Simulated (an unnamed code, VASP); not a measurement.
## HC12 in VASP and in the unnamed code

```
C H
1.0
     4.93116    0.00000    0.00000
     0.00000    4.00987    0.00000
     0.00000    0.00000   21.60142
C H
12 1
Direct
  0.25000 0.37770 0.18517
  0.75000 0.37770 0.18517
  0.00000 0.47208 0.21304
  0.50000 0.47208 0.21304
  0.00000 0.66096 0.26881
  0.50000 0.66096 0.26881
  0.25000 0.75037 0.29625
  0.75000 0.75037 0.29625
  0.25000 0.94129 0.35527
  0.75000 0.94129 0.35527
  0.00000 0.02343 0.37967
  0.50000 0.02343 0.37967
  0.25000 0.69010 0.50929
```

Alike in both runs: task single point; functional PBE; dispersion D3(BJ); k mesh 6 × 7 × 1; occupations gaussian, width 0.05 eV; collinear spin.

|  | VASP | unnamed code |
| --- | --- | --- |
| version | VASP 6.6.1 | unnamed code |
| potentials or method | VASP PAW PBE potentials, release 64 (C, H) | scalar-relativistic, plane waves, PAW |
| plane-wave cutoff (eV) | 520 | 420 |
| valence electrons in the cell | 49 | 49 |

|  | VASP | unnamed code | unnamed code less VASP |
| --- | --- | --- | --- |
| gap on the k mesh at the Fermi level (eV) | 0.03 | 0.61 | +0.586 |
| least direct gap on the mesh (eV) | 0.06 | 0.63 | +0.575 |
| rms of the force components (eV/Å) | 0.903 | 1.065 | +0.1620 |
| net moment per atom (μB) | 0.08 | 0.08 | -0.002 |
| size of the moment on the site where the two differ most (μB) | 0.38 | 0.89 | +0.519 |

Site moments also hang on the region over which each program counts them. Atom by atom the forces differ by 0.284 eV/Å (rms over components). The unnamed code's warnings: xc potential rough in thin density.

Time and hardware:

- unnamed code: 43 s of wall time on 2 threads of an Arm Neoverse V2, started by `dft run input.yaml --threads 2 --pin off --max-ram 6144MiB --backend cpu --events-out ev --progress --plain --runs-dir out`.

Each time is that of a single run on a shared host, so it is rough. A time includes anything else that the run computed. The unnamed code was a development build.
